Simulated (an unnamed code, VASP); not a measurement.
## One calculation of Ge2Sb2Te5, two programs

File INCAR:

```
PREC = Accurate
ENCUT = 520
EDIFF = 1E-7
ISMEAR = 0
SIGMA = 0.03
LREAL = F
LASPH = T
NELM = 80
ALGO = Normal
ISIF = 2
LWAVE = F
LCHARG = T
GGA = PE
LELF = T
LVHAR = T
NBANDS = 44
```

The input KPOINTS:

```
Automatic mesh
0
Gamma
  9 9 2
```

Contents of POSCAR:

```
Ge2Sb2Te5
1.0
    4.4630000000      0.0000000000      0.0000000000
   -2.2315000000      3.8650713771      0.0000000000
    0.0000000000      0.0000000000     18.9909000000
Ge Sb Te
2 2 5
Direct
    0.0000000000      0.0000000000      0.3314713560
    0.0000000000      0.0000000000      0.6685286440
    0.3333333333      0.6666666667      0.1121550832
    0.6666666667      0.3333333333      0.8878449168
    0.0000000000      0.0000000000      0.0000000000
    0.3333333333      0.6666666667      0.7913602895
    0.6666666667      0.3333333333      0.2086397105
    0.3333333333      0.6666666667      0.4097504733
    0.6666666667      0.3333333333      0.5902495267
```

Input for the unnamed code:

```yaml
crystal:
  lattice:
    - [4.463, 0.0, 0.0]
    - [-2.2315, 3.8650713771, 0.0]
    - [0.0, 0.0, 18.9909]
  atoms:
    - { symbol: Ge, position: [0.0, 0.0, 0.331471356] }
    - { symbol: Ge, position: [0.0, 0.0, 0.668528644] }
    - { symbol: Sb, position: [0.3333333333, 0.6666666667, 0.1121550832] }
    - { symbol: Sb, position: [0.6666666667, 0.3333333333, 0.8878449168] }
    - { symbol: Te, position: [0.0, 0.0, 0.0] }
    - { symbol: Te, position: [0.3333333333, 0.6666666667, 0.7913602895] }
    - { symbol: Te, position: [0.6666666667, 0.3333333333, 0.2086397105] }
    - { symbol: Te, position: [0.3333333333, 0.6666666667, 0.4097504733] }
    - { symbol: Te, position: [0.6666666667, 0.3333333333, 0.5902495267] }
basis:
  ecutwfc: 420
kpoints:
  mp_grid: { grid: [9, 9, 2] }
hamiltonian:
  xc: pbe
  pseudopotentials: { kind: paw, paw: { folder: soft_1 } }
scf:
  occupations: { method: gaussian, width: 0.03 }
output:
  forces: true
  stress: true
  eigenvalues: true
```

Alike in both runs: task single point; functional PBE; k mesh 9 × 9 × 2; occupations gaussian, width 0.03 eV; no spin polarisation.

|  | VASP | unnamed code |
| --- | --- | --- |
| version | VASP 6.6.1 | unnamed code |
| potentials or method | VASP PAW PBE potentials, release 64 (Ge_d, Sb, Te) | scalar-relativistic, plane waves, PAW |
| plane-wave cutoff (eV) | 520 | 420 |
| valence electrons in the cell | 68 | 138 |

VASP gave:

* gap on the k mesh at the Fermi level (eV): 0.17
* least direct gap on the mesh (eV): 0.17
* pressure (GPa): -4.7
* traceless stress, the component that is largest in VASP (GPa): 0.13
* rms of the force components (eV/Å): 0.305

Which values does the unnamed code return?

gap on the k mesh at the Fermi level (eV): 0.18; least direct gap on the mesh (eV): 0.18; pressure (GPa): -4.7; traceless stress, the component that is largest in VASP (GPa): 0.13; rms of the force components (eV/Å): 0.308.

Atom by atom the forces differ by 0.004 eV/Å (rms over components). VASP's potentials hold 68 valence electrons a cell and the unnamed code's 138, so a difference there can come from the potentials and not from the codes.

Neither program's run includes spin-orbit coupling.

Cost of the runs:

- unnamed code: 31 s of wall time on 2 threads of an Arm Neoverse N1, started by `dft run input.yaml --threads 2 --pin off --max-ram 4096MiB --backend cpu --events-out ev --progress --plain --runs-dir out`.

Each time is that of a single run on a host shared with other jobs, which can slow it. A time includes anything else that the run computed. The unnamed code was a development build.
